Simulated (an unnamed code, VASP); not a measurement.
## SrTe: VASP beside the unnamed code

The input INCAR:

```
SYSTEM = SrTe
ALGO     = Normal         ! electronic algorithm
EDIFF    = 1E-6           ! SCF threshold, eV
ENCUT    = 500            ! plane-wave cutoff, eV
GGA_COMPAT= .FALSE.      
ISIF     = 2              ! what is computed and relaxed
ISMEAR   = 0              ! smearing method
LASPH    = .TRUE.         ! aspherical terms in the spheres
LCHARG   = .TRUE.         ! write CHGCAR
LELF     = .TRUE.         ! ELF
LREAL    = .FALSE.        ! projectors in reciprocal space
LVHAR    = .TRUE.       
LWAVE    = .FALSE.        ! write WAVECAR
NBANDS   = 15             ! bands
NELM     = 120            ! most SCF steps
PREC     = Accurate       ! precision mode
SIGMA    = 0.02           ! smearing width, eV
```

Contents of KPOINTS:

```
k-points
0
G
  8 8 8
  0 0 0
```

Contents of POSCAR:

```
SrTe
1.0
    0.0000000000      3.2635325993      3.2635325993
    3.2635325993      0.0000000000      3.2635325993
    3.2635325993      3.2635325993      0.0000000000
Sr Te
1 1
Direct
    0.0000000000      0.0000000000      0.0000000000
    0.5000000000      0.5000000000      0.5000000000
```

Input for the unnamed code:

```yaml
crystal:
  lattice:
    - [0.0, 3.2635325993, 3.2635325993]
    - [3.2635325993, 0.0, 3.2635325993]
    - [3.2635325993, 3.2635325993, 0.0]
  atoms:
    - { symbol: Sr, position: [0.0, 0.0, 0.0] }
    - { symbol: Te, position: [0.5, 0.5, 0.5] }
basis:
  ecutwfc: 420
kpoints:
  mp_grid: { grid: [8, 8, 8] }
  band_path:
    path:
      - [[0.0, 0.0, 0.0], [0.5, 0.0, 0.5], [0.625, 0.25, 0.625]]
      - [[0.375, 0.375, 0.75], [0.0, 0.0, 0.0], [0.5, 0.5, 0.5], [0.5, 0.25, 0.75], [0.5, 0.0, 0.5]]
    npoints: 10
hamiltonian:
  xc: lda
  pseudopotentials: { kind: paw, paw: { folder: soft_1 } }
scf:
  occupations: { method: gaussian, width: 0.02 }
  n_extra_bands: 7
output:
  forces: true
  stress: true
  eigenvalues: true
```

Alike in both runs: task single point; functional LDA; k mesh 8 × 8 × 8; occupations gaussian, width 0.02 eV; no spin polarisation.

```csv
,VASP,unnamed code
version,VASP 6.6.1,unnamed code
potentials or method,"VASP PAW LDA potentials, release 64 (Sr_sv, Te), cutoff 500 eV","scalar-relativistic, plane waves, PAW"
valence electrons in the cell,16,26
```

|  | VASP | unnamed code | unnamed code less VASP |
| --- | --- | --- | --- |
| gap on the k mesh at the Fermi level (eV) | 1.40 | 1.44 | +0.038 |
| least direct gap on the mesh (eV) | 2.19 | 2.22 | +0.030 |
| pressure (GPa) | 0.2 | 0.0 | -0.17 |

LDA's correlation is that of Perdew and Zunger in VASP and of Perdew and Wang (1992) in the unnamed code. VASP's potentials hold 16 valence electrons a cell and the unnamed code's 26, so a difference there can come from the potentials and not from the codes.

Neither program's run includes spin-orbit coupling.

Cost of the runs:

- unnamed code: 0.86 s of wall time on 4 threads of an Intel Xeon 6975P-C (Granite Rapids), started by `dft run input.yaml --threads 4 --pin off --max-ram 12288MiB --backend cpu --events-out ev --progress --plain --runs-dir out`.

Each run was timed once on a shared host, so it is rough. A time includes anything else that the run computed. The unnamed code was a development build. These times show the scale of the cost.
